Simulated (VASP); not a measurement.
# Al (Immm) in VASP: a series of runs

Al is run at these levels: PBEsol; tasks: single point.

Program: VASP 6.6.1. These are calculated values, not measurements. Logs are shortened: lines on timing, memory, paths and dates and some standing lists are left out, and cuts for length are marked.

### Step 1. The cell of the first run

Symmetry: Immm, No. 71, orthorhombic system. The conventional cell has a = 3.116 Å, b = 3.213 Å, c = 3.309 Å, α = 90.00°, β = 90.00°, γ = 90.00°. Within 3.7 Å of Al (site symmetry mmm) lie 14 Al at 2.78 to 3.31 Å.

### Step 2. Single point, PBEsol (strain -0.0300 x Voigt [1, -1, 0, 0, 0, 0])

The input, INCAR:

```
SYSTEM = Al
PREC = Accurate
ENCUT = 520
EDIFF = 1E-6
ISMEAR = 0
SIGMA = 0.15
LREAL = .False.
LASPH = .True.
NELM = 60
ALGO = Fast
ISIF = 2
LWAVE = .False.
LCHARG = .False.
GGA = PS
NBANDS = 8
```

The input, KPOINTS:

```
regular mesh
0
Gamma
  26 26 26
  0 0 0
```

The input, POSCAR:

```
Al
1.0
   -1.5582458338      1.6546321740      1.6064390039
    1.5582458338     -1.6546321740      1.6064390039
    1.5582458338      1.6546321740     -1.6064390039
Al
1
Direct
    0.0000000000      0.0000000000      0.0000000000
```

Potentials or basis: VASP PAW PBE potentials, release 64 (Al).

Command:

```
cat potpaw_PBE.64/Al/POTCAR > POTCAR
mpirun -np 1 vasp_std > vasp.out
```

OUTCAR:

```text
SYSTEM = Al
   PREC = Accurate
   ENCUT = 520
   EDIFF = 1E-6
   ISMEAR = 0
   LREAL = .False.
   LASPH = .True.
   NELM = 60
   ISIF = 2
   GGA = PS

 ion  position               nearest neighbor table
   1  0.000  0.000  0.000-

  LATTYP: Found a body centered orthorhombic cell.
 ALAT       =     3.1164916676
 B/A-ratio  =     1.0309278350
 C/A-ratio  =     1.0618556701

  Lattice vectors:

 A1 = (  -1.5582458338,  -1.6546321740,   1.6064390039)
 A2 = (   1.5582458338,  -1.6546321740,  -1.6064390039)
 A3 = (   1.5582458338,   1.6546321740,   1.6064390039)

Analysis of symmetry for initial positions (statically):
=====================================================================
 Subroutine PRICEL returns:
 Original cell was already a primitive cell.

 Routine SETGRP: Setting up the symmetry group for a
 body centered orthorhombic supercell.

 Subroutine GETGRP returns: Found  8 space group operations
 (whereof  8 operations were pure point group operations)
 out of a pool of  8 trial point group operations.

The static configuration has the point symmetry D_2h.

Analysis of symmetry for dynamics (positions and initial velocities):
=====================================================================
 Subroutine PRICEL returns:
 Original cell was already a primitive cell.

 Routine SETGRP: Setting up the symmetry group for a
 body centered orthorhombic supercell.

 Subroutine GETGRP returns: Found  8 space group operations
 (whereof  8 operations were pure point group operations)
 out of a pool of  8 trial point group operations.

The dynamic configuration has the point symmetry D_2h.

 Subroutine INISYM returns: Found  8 space group operations
 (whereof  8 operations are pure point group operations),
 and found     1 'primitive' translations

----------------------------------------------------------------------------------------

                                     Primitive cell

  volume of cell :      16.5677

  direct lattice vectors                    reciprocal lattice vectors
    -1.558245834  1.654632174  1.606439004     0.000000000  0.302181964  0.311247423
     1.558245834 -1.654632174  1.606439004     0.320873632  0.000000000  0.311247423
     1.558245834  1.654632174 -1.606439004     0.320873632  0.302181964  0.000000000

  length of vectors
     2.783268579  2.783268579  2.783268579     0.433807443  0.447028909  0.440765047

[... 81 lines left out ...]
   NSW    =      0    number of steps for IOM
   IBRION =     -1    ionic relax: 0-MD 1-quasi-New 2-CG
   NFREE  =      0    steps in history (QN), initial steepest desc. (CG)
   ISIF   =      2    stress and relaxation
   ISYM   =      2    0-nonsym 1-usesym 2-fastsym
   POTIM  = 0.5000    time-step for ionic-motion
   TEBEG  =    0.0;   TEEND  =   0.0 temperature during run
   PSTRESS=    0.0 pullay stress
   NELECT =       3.0000    total number of electrons
   NUPDOWN=      -1.0000    fix difference up-down
   EMIN   =  10.00;   EMAX   =-10.00  energy-range for DOS
   EFERMI =   0.00;   METHOD = LEGACY
   ISMEAR =     0;   SIGMA  =   0.15  broadening in eV -4-tet -1-fermi 0-gaus
   EFERMI_NEDOS =   21; number of points for ismear=-14 and -15
   IALGO  =     68    algorithm
   IMIX   =      4    mixing-type and parameters
     AMIX     =   0.40;   BMIX     =  1.00
     AMIX_MAG =   1.60;   BMIX_MAG =  1.00
  volume/ion in A,a.u.               =      16.57       111.80
  Fermi-wavevector in a.u.,A,eV,Ry     =   0.926178  1.750224 11.671167  0.857807
  Thomas-Fermi vector in A             =   2.052113
   LORBIT       =      0    0 simple, 1 ext, 2 COOP (PROOUT), +10 PAW based schemes
   GGA     = PS    functional components
   LHFCALC =     F    Hartree Fock is set to
   AEXX    =    0.0000 exact exchange contribution
   IVDW    =     0    specifies the selected vdW correction
   LEPSILON=     F    determine dielectric tensor
   LRPA    =     F    only Hartree local field effects (RPA)
 non-spin polarized calculation
 RMM-DIIS sequential band-by-band and
 Gauss-broadening in eV      SIGMA  =   0.15
  energy-cutoff  :      520.00
  volume of cell :       16.57
 maximum number of plane-waves:       461
 NGX is ok and might be reduce to    24

 number of electron       3.0000000 magnetization

 Free energy of the ion-electron system (eV)
  ---------------------------------------------------
  ext. energy  EPLUGINS =         0.00000000
  ---------------------------------------------------
  free energy    TOTEN  =        -3.99965036 eV

  energy without entropy =       -3.99487252  energy(sigma->0) =       -3.99726144

 E-fermi :   7.9031     XC(G=0): -10.2455

 val. band max:        7.8960392833   @ k =   0.2308   0.3846   0.1538
 cond. band min:       7.9034059609   @ k =  -0.0769  -0.3846   0.0769
 fundamental gap:      0.0073666776
 Fermi energy:         7.9030613599

 k-point     1 :       0.0000    0.0000    0.0000
  band No.  band energies     occupation
      1      -3.1902      2.00000
      2      20.4531      0.00000
      3      21.1907      0.00000
      4      21.8467      0.00000
      5      22.2032      0.00000
      6      22.3526      0.00000
      7      22.8334      0.00000
      8      23.4304      0.00000
[... 243 lines left out ...]
 k-point    24 :       0.3462    0.0385    0.0000
  band No.  band energies     occupation
      1       0.5258      2.00000
      2       7.6592      1.97850
      3      16.4012      0.00000
      4      17.1382      0.00000
      5      19.4370      0.00000
      6      20.4147      0.00000
      7      25.3184      0.00000
      8      27.8331      0.00000

 [... further k-points ...]

------------------------ aborting loop because EDIFF is reached ----------------------------------------

  FORCE on cell =-STRESS in cart. coord.  units (eV):
  Direction    XX          YY          ZZ          XY          YZ          ZX
  --------------------------------------------------------------------------------------
  -------------------------------------------------------------------------------------
  Total       -0.1003948      0.1177951     -0.0009527      0.0000000      0.0000000     -0.0000000
  in kB       -9.7086827     11.3913707     -0.0921302      0.0000000      0.0000000     -0.0000000
  external PRESSURE =       0.5301859 kB  Pullay stress =       0.0000000 kB

 VOLUME and BASIS-vectors are now :
 -----------------------------------------------------------------------------
  energy-cutoff  :      520.00
  volume of cell :       16.57
      direct lattice vectors                 reciprocal lattice vectors
    -1.558245834  1.654632174  1.606439004     0.000000000  0.302181964  0.311247423
     1.558245834 -1.654632174  1.606439004     0.320873632  0.000000000  0.311247423
     1.558245834  1.654632174 -1.606439004     0.320873632  0.302181964  0.000000000

 POSITION                                       TOTAL-FORCE (eV/Angst)
 -----------------------------------------------------------------------------------
      0.00000      0.00000      0.00000         0.000000     -0.000000      0.000000
 -----------------------------------------------------------------------------------
    total drift:                                0.000000     -0.000000     -0.000000

  FREE ENERGIE OF THE ION-ELECTRON SYSTEM (eV)
  ---------------------------------------------------
  free  energy   TOTEN  =        -3.9996503580 eV

  energy  without entropy=       -3.9948725204  energy(sigma->0) =       -3.99726144
```

OSZICAR:

```text
N       E                     dE             d eps       ncg     rms          rms(c)
DAV:   1    -0.262664646330E+01   -0.26266E+01   -0.86978E+02 39672   0.205E+02
DAV:   2    -0.402188294169E+01   -0.13952E+01   -0.13510E+01 54992   0.187E+01
DAV:   3    -0.402890036716E+01   -0.70174E-02   -0.70113E-02 48568   0.147E+00
DAV:   4    -0.402891909631E+01   -0.18729E-04   -0.18729E-04 58568   0.682E-02
DAV:   5    -0.402891915842E+01   -0.62110E-07   -0.62303E-07 49176   0.258E-03    0.134E+00
RMM:   6    -0.401124112556E+01    0.17678E-01   -0.16578E-03 39544   0.196E-01    0.766E-01
RMM:   7    -0.399963153233E+01    0.11610E-01   -0.47623E-03 46169   0.326E-01    0.128E-01
RMM:   8    -0.399964634682E+01   -0.14814E-04   -0.24923E-04 43595   0.940E-02    0.292E-02
RMM:   9    -0.399965071354E+01   -0.43667E-05   -0.34537E-05 44397   0.372E-02    0.173E-02
RMM:  10    -0.399965035798E+01    0.35556E-06   -0.50499E-06 44913   0.136E-02
   1 F= -.39996504E+01 E0= -.39972614E+01  d E =-.477784E-02
```

stdout:

```text
POSCAR found type information on POSCAR Al
 POSCAR found :  1 types and       1 ions
 scaLAPACK will be used
 -----------------------------------------------------------------------------
|                                                                             |
|                                                                             |
|     You enforced a specific xc type in the INCAR file but a different       |
|     I HOPE YOU KNOW WHAT YOU ARE DOING!                                     |
|                                                                             |
 -----------------------------------------------------------------------------

 LDA part: xc-table for (Slater+PW92), standard interpolation
 POSCAR, INCAR and KPOINTS ok, starting setup
 FFT: planning ... GRIDC
 FFT: planning ... GRID_SOFT
 FFT: planning ... GRID
 WAVECAR not read
 entering main loop
WARNING in EDDRMM: call to ZHEGV failed, returncode =   6  3      8
```

Wall time 5.7 min (1 thread of AMD EPYC 9755, shared host); peak memory 0.34 GiB.

Results:

```yaml
Free_energy: -3.9997 eV
Pressure: 0.1 GPa
Band_gap_on_the_k_mesh: zero (an odd number of electrons rules out a gap without spin polarisation)
```

Caveat: the cell differs from its parent crystal (strain -0.0300 x Voigt [1, -1, 0, 0, 0, 0]); the PAW data sets were made with another functional, which shifts forces and pressure a little.

### Step 3. Single point, PBEsol (strain +0.0225 x Voigt [1, -1, 0, 0, 0, 0])

The input, INCAR:

```
PREC     = Accurate       # precision mode
ENCUT    = 520            # plane-wave cutoff, eV
EDIFF    = 1E-6           # SCF threshold, eV
ISMEAR   = 0              # smearing method
SIGMA    = 0.15           # smearing width, eV
LREAL    = F              # projectors in reciprocal space
LASPH    = T              # aspherical terms in the spheres
NELM     = 100            # most SCF steps
ALGO     = Fast           # electronic algorithm
ISIF     = 2              # what is computed and relaxed
LWAVE    = F              # write WAVECAR
LCHARG   = F              # write CHGCAR
GGA      = PS             # functional
NBANDS   = 8              # bands
```

The input, KPOINTS:

```
Automatic mesh
0
Gamma
  26 26 26
```

The input, POSCAR:

```
Al
1.0
   -1.6425838815      1.5702941263      1.6064390039
    1.6425838815     -1.5702941263      1.6064390039
    1.6425838815      1.5702941263     -1.6064390039
Al
1
Direct
    0.0000000000      0.0000000000      0.0000000000
```

Potentials or basis: VASP PAW PBE potentials, release 64 (Al).

Command:

```
cat potpaw_PBE.64/Al/POTCAR > POTCAR
mpirun -np 1 vasp_std > vasp.out
```

Wall time 4.4 min (1 thread of AMD EPYC 9755, shared host); peak memory 0.35 GiB.

Results (log left out):

```
Free energy            : -3.9983 eV
Pressure               : 0.0 GPa
Band gap on the k mesh : zero (an odd number of electrons rules out a gap without spin polarisation)
```

Stress tensor (GPa, compression positive):
```
 0.74  0.00  0.00
 0.00 -0.76  0.00
 0.00  0.00  0.13
```

Levels at points of the mesh, in eV from the Fermi level:
| k point | band 1 | band 2 | band 3 | band 4 |
| --- | --- | --- | --- | --- |
| (0.00, 0.00, 0.00) | -11.10 | 12.70 | 13.25 | 13.75 |
| (0.50, 0.00, 0.00) | -4.19 | -3.64 | 7.72 | 7.80 |
| (0.00, 0.50, 0.00) | -4.41 | -4.06 | 8.57 | 8.73 |
| (0.50, 0.50, 0.00) | -4.30 | -3.84 | 8.13 | 8.25 |
| (0.50, 0.50, 0.50) | 1.25 | 1.85 | 2.50 | 2.71 |

Caveat: the cell differs from its parent crystal (strain +0.0225 x Voigt [1, -1, 0, 0, 0, 0]); the PAW data sets were made with another functional, which shifts forces and pressure a little.
